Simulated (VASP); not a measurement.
Wanted: the native input for a VASP 6.6.1 run.

* Task: single point
* Functional: PBEsol
* Potentials or basis: VASP PAW PBE potentials, release 64 (Hf_pv, H)
* Cutoff: 520 eV
* k mesh: 9 × 9 × 1
* Occupations: gaussian, width 0.1 eV
* Spin: no spin polarisation
* Dipole correction: yes
* Further INCAR settings: ALGO = Normal; EDIFF = 1e-06; NBANDS = 24

The structure of Hf3H lies in POSCAR:

```
Hf3H
1.0
    3.1240671824      0.0000000000      0.0000000000
   -1.5620335912      2.7055215431      0.0000000000
    0.0000000000      0.0000000000     24.1015803460
Hf H
3 1
Direct
    0.6666666666      0.3333333333      0.3526739690
    0.3332218962      0.6664437924      0.4525627886
    0.0000303917      0.0000607834      0.5565976421
    0.3332569582      0.6665139163      0.6011682984
```

The input as run:

INCAR

```
SYSTEM = Hf3H
PREC = Accurate ; ENCUT = 520
EDIFF = 1E-6 ; ISMEAR = 0
SIGMA = 0.1 ; LREAL = .FALSE.
LASPH = .TRUE. ; NELM = 100
ALGO = Normal ; ISIF = 2
LWAVE = .FALSE. ; LCHARG = .FALSE.
LDIPOL = .TRUE. ; IDIPOL = 3
DIPOL = 0.5 0.5 0.491 ; GGA = PS
NBANDS = 24
```

KPOINTS

```
Automatic mesh
0
G
  9 9 1
  0 0 0
```

Potentials or basis: VASP PAW PBE potentials, release 64 (Hf_pv, H).

Launch:

```console
$ cat potpaw_PBE.64/Hf_pv/POTCAR potpaw_PBE.64/H/POTCAR > POTCAR
$ mpirun -np 1 vasp_std > vasp.out
```

Results of the run:

```
Largest force : 0.032 eV/Å
```

Caveat: the PAW data sets were made with another functional, which shifts forces and pressure a little.

Run time: 3.1 min on 1 thread of Intel(R) Xeon(R) Platinum 8488C (Sapphire Rapids), on a shared host, peak memory 0.35 GiB.
